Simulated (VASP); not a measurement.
# Sc (I4/mmm) in VASP: single point with r2SCAN

Aim: the single point of Sc with r2SCAN.

Program: VASP 6.6.1. These are calculated values, not measurements. Logs are shortened: lines on timing, memory, paths and dates and some standing lists are left out, and cuts for length are marked.

### Step 1. The cell of the first run

Symmetry: I4/mmm, No. 139, tetragonal system. The conventional cell has a = 3.083 Å, b = 3.083 Å, c = 4.541 Å, α = 90.00°, β = 90.00°, γ = 90.00°. Within 4.1 Å of Sc (site symmetry 4/mmm) lie 12 Sc at 3.08 to 3.15 Å.

### Step 2. Single point, r2SCAN (strain -0.040 along x and y, +0.000 along z)

POSCAR reads:

```
Sc
1.0
    0.0000000000      2.1796800000      2.2705000000
    2.1796800000      0.0000000000      2.2705000000
    2.1796800000      2.1796800000      0.0000000000
Sc
1
Direct
    0.0000000000      0.0000000000      0.0000000000
```

INCAR.step1 reads:

```
PREC = Accurate
ENCUT = 520
ISMEAR = 0
SIGMA = 0.15
LREAL = F
LASPH = T
NELM = 100
NBANDS = 12
GGA = PE
ALGO = Normal
EDIFF = 1E-4
LWAVE = T
LCHARG = F
```

INCAR.step2 reads:

```
PREC = Accurate
ENCUT = 520
EDIFF = 1E-6
ISMEAR = 0
SIGMA = 0.15
LREAL = F
LASPH = T
NELM = 100
ALGO = Normal
ISIF = 2
LWAVE = F
LCHARG = F
METAGGA = R2SCAN
LMIXTAU = T
NBANDS = 12
ISTART = 1
```

KPOINTS reads:

```
regular mesh
0
Gamma
  18 18 18
```

Potentials or basis: VASP PAW PBE potentials, release 64 (Sc_sv).

Run with:

```sh
cat potpaw_PBE.64/Sc_sv/POTCAR > POTCAR
cp INCAR.step1 INCAR
mpirun -np 1 vasp_std > vasp.out
cp INCAR.step2 INCAR
mpirun -np 1 vasp_std > vasp.out
```

OUTCAR:

```text
PREC = Accurate
   ENCUT = 520
   EDIFF = 1E-6
   ISMEAR = 0
   LREAL = F
   LASPH = T
   NELM = 100
   ISIF = 2
   METAGGA = R2SCAN
   ISTART = 1

 ion  position               nearest neighbor table
   1  0.000  0.000  0.000-

  LATTYP: Found a body centered tetragonal cell.
 ALAT       =     3.0825330176
 C/A-ratio  =     1.4731391275

  Lattice vectors:

 A1 = (  -2.1796800000,   0.0000000000,   2.2705000000)
 A2 = (   2.1796800000,   0.0000000000,   2.2705000000)
 A3 = (   0.0000000000,   2.1796800000,  -2.2705000000)

Analysis of symmetry for initial positions (statically):
=====================================================================
 Subroutine PRICEL returns:
 Original cell was already a primitive cell.

 Routine SETGRP: Setting up the symmetry group for a
 body centered tetragonal supercell.

 Subroutine GETGRP returns: Found 16 space group operations
 (whereof 16 operations were pure point group operations)
 out of a pool of 16 trial point group operations.

The static configuration has the point symmetry D_4h.

Analysis of symmetry for dynamics (positions and initial velocities):
=====================================================================
 Subroutine PRICEL returns:
 Original cell was already a primitive cell.

 Routine SETGRP: Setting up the symmetry group for a
 body centered tetragonal supercell.

 Subroutine GETGRP returns: Found 16 space group operations
 (whereof 16 operations were pure point group operations)
 out of a pool of 16 trial point group operations.

The dynamic configuration has the point symmetry D_4h.

 Subroutine INISYM returns: Found 16 space group operations
 (whereof 16 operations are pure point group operations),
 and found     1 'primitive' translations

----------------------------------------------------------------------------------------

                                     Primitive cell

  volume of cell :      21.5743

  direct lattice vectors                    reciprocal lattice vectors
     0.000000000  2.179680000  2.270500000    -0.229391470  0.229391470  0.220215811
     2.179680000  0.000000000  2.270500000     0.229391470 -0.229391470  0.220215811
     2.179680000  2.179680000  0.000000000     0.229391470  0.229391470 -0.220215811

  length of vectors
     3.147407688  3.147407688  3.082533018     0.392091695  0.392091695  0.392091695

  position of ions in fractional coordinates (direct lattice)
     0.000000000  0.000000000  0.000000000

  ion indices of the primitive-cell ions
   primitive index   ion index
                 1           1

----------------------------------------------------------------------------------------

 KPOINTS: regular mesh

Automatic generation of k-mesh.
 Grid dimensions read from file:
 generate k-points for:   18   18   18

 Generating k-lattice:

  Cartesian coordinates                     Fractional coordinates (reciprocal lattice)
    -0.012743971  0.012743971  0.012234212     0.055555556 -0.000000000  0.000000000
     0.012743971 -0.012743971  0.012234212    -0.000000000  0.055555556  0.000000000
     0.012743971  0.012743971 -0.012234212     0.000000000  0.000000000  0.055555556

  Length of vectors
     0.021782872  0.021782872  0.021782872

  Shift w.r.t. Gamma in fractional coordinates (k-lattice)
     0.000000000  0.000000000  0.000000000

 Subroutine IBZKPT returns following result:
 ===========================================

 Found    480 irreducible k-points:

 Following reciprocal coordinates:
            Coordinates               Weight
  0.000000  0.000000  0.000000      1.000000
  0.055556  0.000000  0.000000      8.000000
  0.111111  0.000000  0.000000      8.000000
  0.166667  0.000000  0.000000      8.000000
  0.222222  0.000000  0.000000      8.000000
  0.277778  0.000000  0.000000      8.000000
[... 16 lines left out ...]
 -0.277778  0.055556  0.000000      8.000000
 -0.222222  0.055556  0.000000      8.000000
 [... further k-points ...]
   k-points           NKPTS =    480   k-points in BZ     NKDIM =    480   number of bands    NBANDS=     12
   number of dos      NEDOS =    301   number of ions     NIONS =      1
   total plane-waves  NPLWV =  13824
   dimension x,y,z NGX =    24 NGY =   24 NGZ =   24
   dimension x,y,z NGXF=    48 NGYF=   48 NGZF=   48
   ions per type =               1
   NGX,Y,Z   is equivalent  to a cutoff of  12.68, 12.68, 12.94 a.u.
   NGXF,Y,Z  is equivalent  to a cutoff of  25.35, 25.35, 25.89 a.u.
 SYSTEM =  unknown system
   PREC   = accura    normal or accurate (medium, high low for compatibility)
   ISTART =      1    job   : 0-new  1-cont  2-samecut
   ICHARG =      0    charge: 1-file 2-atom 10-const
   ISPIN  =      1    spin polarized calculation?
   LNONCOLLINEAR =      F non collinear calculations
   LSORBIT =      F    spin-orbit coupling
   LASPH  =      T    aspherical Exc in radial PAW
   ENCUT  =  520.0 eV  38.22 Ry    6.18 a.u.   5.85  5.85  5.73*2*pi/ulx,y,z
   NELM   =    100;   NELMIN=  2; NELMDL=  0     # of ELM steps
   EDIFF  = 0.1E-05   stopping-criterion for ELM
   LREAL  =      F    real-space projection
   EDIFFG = 0.1E-04   stopping-criterion for IOM
   NSW    =      0    number of steps for IOM
   IBRION =     -1    ionic relax: 0-MD 1-quasi-New 2-CG
   NFREE  =      0    steps in history (QN), initial steepest desc. (CG)
   ISIF   =      2    stress and relaxation
   ISYM   =      2    0-nonsym 1-usesym 2-fastsym
   POTIM  = 0.5000    time-step for ionic-motion
   TEBEG  =    0.0;   TEEND  =   0.0 temperature during run
   PSTRESS=    0.0 pullay stress
   NELECT =      11.0000    total number of electrons
   NUPDOWN=      -1.0000    fix difference up-down
   EMIN   =  10.00;   EMAX   =-10.00  energy-range for DOS
   EFERMI =   0.00;   METHOD = LEGACY
   ISMEAR =     0;   SIGMA  =   0.15  broadening in eV -4-tet -1-fermi 0-gaus
   EFERMI_NEDOS =   21; number of points for ismear=-14 and -15
   IALGO  =     38    algorithm
   IMIX   =      4    mixing-type and parameters
     AMIX     =   0.40;   BMIX     =  1.00
     AMIX_MAG =   1.60;   BMIX_MAG =  1.00
  volume/ion in A,a.u.               =      21.57       145.59
  Fermi-wavevector in a.u.,A,eV,Ry     =   1.307856  2.471490 23.272607  1.710488
  Thomas-Fermi vector in A             =   2.438563
   LORBIT       =      0    0 simple, 1 ext, 2 COOP (PROOUT), +10 PAW based schemes
   METAGGA = R2SCAN    functional components
   LHFCALC =     F    Hartree Fock is set to
   AEXX    =    0.0000 exact exchange contribution
   IVDW    =     0    specifies the selected vdW correction
   LEPSILON=     F    determine dielectric tensor
   LRPA    =     F    only Hartree local field effects (RPA)
 non-spin polarized calculation
 Gauss-broadening in eV      SIGMA  =   0.15
  energy-cutoff  :      520.00
  volume of cell :       21.57
 maximum number of plane-waves:       604
   NGX = 11   NGY = 11   NGZ = 11

 number of electron      11.0000001 magnetization

 Free energy of the ion-electron system (eV)
  ---------------------------------------------------
  ext. energy  EPLUGINS =         0.00000000
  ---------------------------------------------------
  free energy    TOTEN  =       -11.20305974 eV

  energy without entropy =      -11.18479202  energy(sigma->0) =      -11.19392588

 E-fermi :   4.6281     XC(G=0): -11.1990

 val. band max:        4.6273951209   @ k =  -0.3889   0.1667   0.0000
 cond. band min:       4.6281461402   @ k =   0.3889   0.0556   0.2778
 fundamental gap:      0.0007510193
 Fermi energy:         4.6280881341

 k-point     1 :       0.0000    0.0000    0.0000
  band No.  band energies     occupation
      1     -46.5546      2.00000
      2     -23.8976      2.00000
      3     -23.8976      2.00000
      4     -23.8866      2.00000
      5      -1.1787      2.00000
      6       6.4264      0.00000
      7       6.7151      0.00000
      8       6.7151      0.00000
      9       8.1566      0.00000
     10       8.5140      0.00000
     11      18.3439      0.00000
     12      22.0118      0.00000

 k-point     2 :       0.0556    0.0000    0.0000
  band No.  band energies     occupation
      1     -46.5514      2.00000
      2     -23.9158      2.00000
      3     -23.8995      2.00000
      4     -23.8917      2.00000
      5      -1.0854      2.00000
      6       6.4201      0.00000
      7       6.6776      0.00000
      8       6.7517      0.00000
      9       8.1331      0.00000
     10       8.4805      0.00000
     11      18.4547      0.00000
     12      21.6721      0.00000

 k-point     3 :       0.1111    0.0000    0.0000
  band No.  band energies     occupation
      1     -46.5419      2.00000
      2     -23.9733      2.00000
      3     -23.9050      2.00000
      4     -23.9009      2.00000
      5      -0.8110      2.00000
      6       6.2922      0.00000
      7       6.6768      0.00000
      8       6.8491      0.00000
      9       8.0853      0.00000
     10       8.3984      0.00000
     11      18.7068      0.00000
     12      20.4572      0.00000
[... 286 lines left out ...]
 k-point    23 :      -0.2778    0.0556    0.0000
  band No.  band energies     occupation
      1     -46.4817      2.00000
      2     -24.3234      2.00000
      3     -23.9695      2.00000
      4     -23.9321      2.00000
      5       1.1710      2.00000
      6       5.2368      0.00000
      7       6.5678      0.00000
      8       6.9834      0.00000
      9       8.3823      0.00000
     10       8.8590      0.00000
     11      15.7816      0.00000
     12      18.7339      0.00000

 k-point    24 :      -0.2222    0.0556    0.0000
  band No.  band energies     occupation
      1     -46.5003      2.00000
      2     -24.2171      2.00000
      3     -23.9516      2.00000
      4     -23.9207      2.00000
      5       0.5023      2.00000
      6       5.5248      0.00000
      7       6.6808      0.00000
      8       7.0772      0.00000
      9       8.1462      0.00000
     10       8.5413      0.00000
     11      17.0256      0.00000
     12      19.1058      0.00000

 [... further k-points ...]

------------------------ aborting loop because EDIFF is reached ----------------------------------------

  FORCE on cell =-STRESS in cart. coord.  units (eV):
  Direction    XX          YY          ZZ          XY          YZ          ZX
  --------------------------------------------------------------------------------------
  -------------------------------------------------------------------------------------
  Total        1.3786941      1.3786941      1.3127431      0.0000000      0.0000000      0.0000000
  in kB      102.3862225    102.3862225     97.4884880      0.0000000      0.0000000      0.0000000
  external PRESSURE =     100.7536444 kB  Pullay stress =       0.0000000 kB

 VOLUME and BASIS-vectors are now :
 -----------------------------------------------------------------------------
  energy-cutoff  :      520.00
  volume of cell :       21.57
      direct lattice vectors                 reciprocal lattice vectors
     0.000000000  2.179680000  2.270500000    -0.229391470  0.229391470  0.220215811
     2.179680000  0.000000000  2.270500000     0.229391470 -0.229391470  0.220215811
     2.179680000  2.179680000  0.000000000     0.229391470  0.229391470 -0.220215811

 POSITION                                       TOTAL-FORCE (eV/Angst)
 -----------------------------------------------------------------------------------
      0.00000      0.00000      0.00000         0.000000      0.000000     -0.000000
 -----------------------------------------------------------------------------------
    total drift:                               -0.000000     -0.000000     -0.000000

  FREE ENERGIE OF THE ION-ELECTRON SYSTEM (eV)
  ---------------------------------------------------
  free  energy   TOTEN  =       -11.2030597422 eV

  energy  without entropy=      -11.1847920159  energy(sigma->0) =      -11.19392588
```

Wall time 2.5 min (1 thread of Intel Xeon Platinum 8488C (Sapphire Rapids), shared host); peak memory 0.23 GiB.

Results:

```yaml
Free_energy: -11.2031 eV
Pressure: 10.1 GPa
Band_gap_on_the_k_mesh: zero (an odd number of electrons rules out a gap without spin polarisation)
```

Caveat: the cell differs from its parent crystal (strain -0.040 along x and y, +0.000 along z); the cell stands under pressure; the PAW data sets were made with another functional, which shifts forces and pressure a little.
